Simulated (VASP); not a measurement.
Input of a VASP 6.6.1 run:

INCAR

```
SYSTEM = ZrNbTe2Se2
PREC = Accurate ; ENCUT = 400
EDIFF = 1E-6 ; ISMEAR = 0
SIGMA = 0.1 ; LREAL = .False.
LASPH = .True. ; NELM = 120
ALGO = Normal ; ISIF = 2
LWAVE = .False. ; LCHARG = .True.
LDIPOL = .True. ; IDIPOL = 3
DIPOL = 0.5 0.5 0.385 ; GGA = PE
IVDW = 12 ; LELF = .True.
LVHAR = .True. ; LVACPOTAV = .True.
NBANDS = 34 ; GGA_COMPAT = .False.
NELMDL = -8
```

KPOINTS

```
Automatic mesh
0
Gamma
  9 9 1
  0 0 0
```

The input POSCAR:

```
ZrNbTe2Se2
1.0
    3.6744288162      0.0000000000      0.0000000000
   -1.8372144081      3.1821486992      0.0000000000
    0.0000000000      0.0000000000     24.4404066325
Zr Se Nb Te
1 2 1 2
Direct
    0.0000000000      0.0000000000      0.2505802366
    0.3333333333      0.6666666667      0.3176252884
    0.6666666667      0.3333333333      0.1841213228
    0.3333333333      0.6666666667      0.5184760325
    0.6666666667      1.3333333333      0.5939158751
    1.0000000000      1.0000000000      0.4436010038
```

Potentials or basis: VASP PAW PBE potentials, release 64 (Zr_sv, Se, Nb_sv, Te).

Run with:

```bash
$ cat potpaw_PBE.64/Zr_sv/POTCAR potpaw_PBE.64/Se/POTCAR potpaw_PBE.64/Nb_sv/POTCAR potpaw_PBE.64/Te/POTCAR > POTCAR
$ mpirun -np 1 vasp_std > vasp.out
```

(1) Estimate the band gap on the k mesh.

(2) Estimate the dispersion energy per atom.

(3) What does it give for the largest force?

Results:

(1) zero (an odd number of electrons rules out a gap without spin polarisation).

(2) -0.398 eV.

(3) 0.022 eV/Å.

Caveat: the cell differs from its parent crystal (layers slid over each other, then relaxed in part); spin-orbit coupling is left out, which moves the levels of the heavy elements; an odd number of electrons without spin polarisation forces a metal; a magnetic or distorted state may lie lower.

The PBE+D3(BJ) single point behind this (6 atoms in its input) took 5.5 min (wall time) on one MPI rank of Intel Xeon (Emerald Rapids). The host was shared with other jobs, which can slow a run.
